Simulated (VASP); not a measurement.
MnS: single point with PBE

The system is MnS.

```
Mn S
1.0
     0.00000    2.34680    2.34680
     2.34680    0.00000    2.34680
     2.34680    2.34680    0.00000
Mn S
1 1
Direct
  0.00000 0.00000 0.00000
  0.50000 0.50000 0.50000
```

```
Program                : VASP 6.6.1
Task                   : single point
Functional             : PBE
Potentials or basis    : VASP PAW PBE potentials, release 64 (Mn_pv, S)
Cutoff                 : 500 eV
k mesh                 : 16 × 16 × 16
Occupations            : gaussian, width 0.1 eV
Spin                   : no spin polarisation
Dipole correction      : no
Further INCAR settings : ALGO = Normal; EDIFF = 1e-06; NBANDS = 16
```

| Item | Value |
| --- | --- |
| Pressure | -0.1 GPa |
| Band gap on the k mesh | zero (an odd number of electrons rules out a gap without spin polarisation) |

Levels at points of the mesh, in eV from the Fermi level:
```tsv
k point	band 7	band 8	band 9	band 10	band 11	band 12
(0.00, 0.00, 0.00)	-1.77	-1.67	-1.67	-1.67	-1.50	-1.50
(0.50, 0.00, 0.00)	-4.99	-0.32	-0.32	0.16	3.35	3.35
(0.50, 0.50, 0.00)	-3.96	-3.08	-0.91	0.01	0.01	0.68
```

It took 42 s on 1 thread of Intel Xeon 8481C, with other jobs on the host, peak memory 0.18 GiB.

Caveat: an odd number of electrons without spin polarisation forces a metal; a magnetic or distorted state may lie lower; the run has no spin polarisation; semilocal functionals often make such compounds metallic where correlation or magnetic order opens a gap, which also shifts bond lengths. With open d or f shells a metallic result of PBE can be an artefact of self-interaction; +U or a hybrid may open a gap.
